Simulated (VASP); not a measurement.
# Ni (P6/mmm) in VASP: a series of runs, part 3 of 3

VASP 6.6.1. The steps go on from the part before.

### Step 6. Single point, PBEsol

File INCAR:

```
SYSTEM = Ni
ALGO = Normal
EDIFF = 1E-7
ENCUT = 520
GGA = PS
ISIF = 2
ISMEAR = -1
LASPH = .True.
LCHARG = .False.
LREAL = .False.
LWAVE = .False.
NBANDS = 22
NELM = 100
PREC = Accurate
SIGMA = 0.1
```

File KPOINTS:

```
k-points
0
Gamma
  10 10 15
  0 0 0
```

File POSCAR:

```
Ni
1.0
    3.9307638014      0.0000000000      0.0000000000
   -1.9653819007      3.4041413083      0.0000000000
    0.0000000000      0.0000000000      2.3640463770
Ni
3
Direct
    1.0000000000      1.0000000000      0.0000000000
    0.3333333333      0.6666666667      0.5000000000
    0.6666666667      0.3333333333      0.5000000000
```

Potentials or basis: VASP PAW PBE potentials, release 64 (Ni).

Launch:

```console
$ cat potpaw_PBE.64/Ni/POTCAR > POTCAR
$ mpirun -np 1 vasp_std > vasp.out
```

OUTCAR:

```text
SYSTEM = Ni
   EDIFF = 1E-7
   ENCUT = 520
   GGA = PS
   ISIF = 2
   ISMEAR = -1
   LASPH = .True.
   LREAL = .False.
   NELM = 100
   PREC = Accurate

 ion  position               nearest neighbor table
   1  0.000  0.000  0.000-   2 2.56   3 2.56   2 2.56   3 2.56   3 2.56   3 2.56   2 2.56   2 2.56
                             3 2.56   3 2.56   2 2.56   2 2.56
   2  0.333  0.667  0.500-   3 2.27   3 2.27   3 2.27   1 2.56   1 2.56   1 2.56   1 2.56   1 2.56
                             1 2.56
   3  0.667  0.333  0.500-   2 2.27   2 2.27   2 2.27   1 2.56   1 2.56   1 2.56   1 2.56   1 2.56
                             1 2.56

  LATTYP: Found a hexagonal cell.
 ALAT       =     3.9307638014
 C/A-ratio  =     0.6014216311

  Lattice vectors:

 A1 = (   3.9307638014,   0.0000000000,   0.0000000000)
 A2 = (  -1.9653819007,   3.4041413083,   0.0000000000)
 A3 = (   0.0000000000,   0.0000000000,   2.3640463770)

Analysis of symmetry for initial positions (statically):
=====================================================================
 Subroutine PRICEL returns:
 Original cell was already a primitive cell.

 Routine SETGRP: Setting up the symmetry group for a
 hexagonal supercell.

 Subroutine GETGRP returns: Found 24 space group operations
 (whereof 24 operations were pure point group operations)
 out of a pool of 24 trial point group operations.

The static configuration has the point symmetry D_6h.

Analysis of symmetry for dynamics (positions and initial velocities):
=====================================================================
 Subroutine PRICEL returns:
 Original cell was already a primitive cell.

 Routine SETGRP: Setting up the symmetry group for a
 hexagonal supercell.

 Subroutine GETGRP returns: Found 24 space group operations
 (whereof 24 operations were pure point group operations)
 out of a pool of 24 trial point group operations.

The dynamic configuration has the point symmetry D_6h.

[... 111 lines left out ...]
   NELECT =      30.0000    total number of electrons
   NUPDOWN=      -1.0000    fix difference up-down
   EMIN   =  10.00;   EMAX   =-10.00  energy-range for DOS
   EFERMI =   0.00;   METHOD = LEGACY
   ISMEAR =    -1;   SIGMA  =   0.10  broadening in eV -4-tet -1-fermi 0-gaus
   EFERMI_NEDOS =   21; number of points for ismear=-14 and -15
   IALGO  =     38    algorithm
   IMIX   =      4    mixing-type and parameters
     AMIX     =   0.40;   BMIX     =  1.00
     AMIX_MAG =   1.60;   BMIX_MAG =  1.00
  volume/ion in A,a.u.               =      10.54        71.16
  Fermi-wavevector in a.u.,A,eV,Ry     =   1.608428  3.039489 35.198844  2.587042
  Thomas-Fermi vector in A             =   2.704299
   LORBIT       =      0    0 simple, 1 ext, 2 COOP (PROOUT), +10 PAW based schemes
   GGA     = PS    functional components
   LHFCALC =     F    Hartree Fock is set to
   AEXX    =    0.0000 exact exchange contribution
   IVDW    =     0    specifies the selected vdW correction
   LEPSILON=     F    determine dielectric tensor
   LRPA    =     F    only Hartree local field effects (RPA)
 non-spin polarized calculation
  energy-cutoff  :      520.00
  volume of cell :       31.63
 maximum number of plane-waves:       879
 NGX is ok and might be reduce to    30
   NGX = 15   NGY = 15   NGZ =  9

 number of electron      30.0000003 magnetization

 Free energy of the ion-electron system (eV)
  ---------------------------------------------------
  ext. energy  EPLUGINS =         0.00000000
  ---------------------------------------------------
  free energy    TOTEN  =       -18.04566492 eV

  energy without entropy =      -17.79584629  energy(sigma->0) =      -17.92075560

 E-fermi :   9.5005     XC(G=0): -13.6115

 val. band max:        9.4984128248   @ k =   0.3000   0.2000   0.2667
 cond. band min:       9.5027141574   @ k =   0.4000   0.1000   0.4000
 fundamental gap:      0.0043013327
 Fermi energy:         9.5005192496

 k-point     1 :       0.0000    0.0000    0.0000
  band No.  band energies     occupation
      1       0.3652      2.00000
      2       5.4382      2.00000
      3       6.6222      2.00000
      4       6.6222      2.00000
      5       6.6393      2.00000
      6       6.6393      2.00000
[... 589 lines left out ...]
     21      25.5971      0.00000
     22      26.6409      0.00000

 [... further k-points ...]
[... 5 lines left out ...]
  --------------------------------------------------------------------------------------
  -------------------------------------------------------------------------------------
  Total        0.0127991      0.0127991     -0.0445807      0.0000000      0.0000000      0.0000000
  in kB        0.6482618      0.6482618     -2.2579640      0.0000000      0.0000000      0.0000000
  external PRESSURE =      -0.3204801 kB  Pullay stress =       0.0000000 kB

 VOLUME and BASIS-vectors are now :
 -----------------------------------------------------------------------------
  energy-cutoff  :      520.00
  volume of cell :       31.63
      direct lattice vectors                 reciprocal lattice vectors
     3.930763801  0.000000000  0.000000000     0.254403483  0.146879919  0.000000000
    -1.965381901  3.404141308  0.000000000     0.000000000  0.293759838  0.000000000
     0.000000000  0.000000000  2.364046377     0.000000000  0.000000000  0.423003546

 POSITION                                       TOTAL-FORCE (eV/Angst)
 -----------------------------------------------------------------------------------
      0.00000      0.00000      0.00000         0.000000      0.000000      0.000000
     -0.00000      2.26943      1.18202        -0.000000      0.000000      0.000000
      1.96538      1.13471      1.18202         0.000000     -0.000000     -0.000000
 -----------------------------------------------------------------------------------
    total drift:                               -0.000000      0.000000      0.000000

  FREE ENERGIE OF THE ION-ELECTRON SYSTEM (eV)
  ---------------------------------------------------
  free  energy   TOTEN  =       -18.0456649189 eV

  energy  without entropy=      -17.7958462877  energy(sigma->0) =      -17.92075560
```

stdout:

```text
POSCAR found type information on POSCAR Ni
 POSCAR found :  1 types and       3 ions
 scaLAPACK will be used
 -----------------------------------------------------------------------------
|                                                                             |
|                                                                             |
|     You enforced a specific xc type in the INCAR file but a different       |
|     I HOPE YOU KNOW WHAT YOU ARE DOING!                                     |
|                                                                             |
 -----------------------------------------------------------------------------

 LDA part: xc-table for (Slater+PW92), standard interpolation
 POSCAR, INCAR and KPOINTS ok, starting setup
 FFT: planning ... GRIDC
 FFT: planning ... GRID_SOFT
 FFT: planning ... GRID
 WAVECAR not read
 entering main loop
```

Run time: 66 s. Hardware: 1 thread of Intel Xeon Platinum 8259CL at 2.50GHz (Skylake/Cascade Lake), shared host; peak memory 0.18 GiB.

What came out:

- Free energy: -18.0457 eV
- Pressure: 0.0 GPa
- Band gap on the k mesh: zero (band 15 reaches 9.91 eV, above the bottom of band 16 at 9.32 eV)

Stress tensor (GPa, compression positive):
```
 0.06  0.00  0.00
 0.00  0.06  0.00
 0.00  0.00 -0.23
```

Caveat: the PAW data sets were made with another functional, which shifts forces and pressure a little; the run has no spin polarisation. Spin polarisation is off, so any magnetic state and its effect on volume and gap are missing.

### Step 7. The runs side by side

```tsv
cell	k mesh	gap on the mesh (eV)	pressure (GPa)
a = 3.931, b = 3.931, c = 2.364 Å, angles 90.0, 90.0, 120.0°, 3 atoms	9 × 9 × 13	none	0.0
a = 3.767, b = 3.767, c = 2.265 Å, angles 90.0, 90.0, 120.0°, 3 atoms	10 × 10 × 15	none	38.2
a = 3.823, b = 3.823, c = 2.299 Å, angles 90.0, 90.0, 120.0°, 3 atoms	10 × 10 × 15	none	22.3
a = 3.878, b = 3.878, c = 2.332 Å, angles 90.0, 90.0, 120.0°, 3 atoms	10 × 10 × 15	none	9.9
a = 3.931, b = 3.931, c = 2.364 Å, angles 90.0, 90.0, 120.0°, 3 atoms	10 × 10 × 15	none	0.0
```

Alike in all rows: task single point; level PBEsol; potentials or basis VASP PAW PBE potentials, release 64 (Ni); no spin polarisation; cutoff (eV) 520; smearing fermi-dirac 0.1 eV.

Caveats: the PAW data sets were made with another functional, which shifts forces and pressure a little; the run has no spin polarisation.

Total energies depend on the potentials used, so only differences within one code and one set of settings carry meaning.
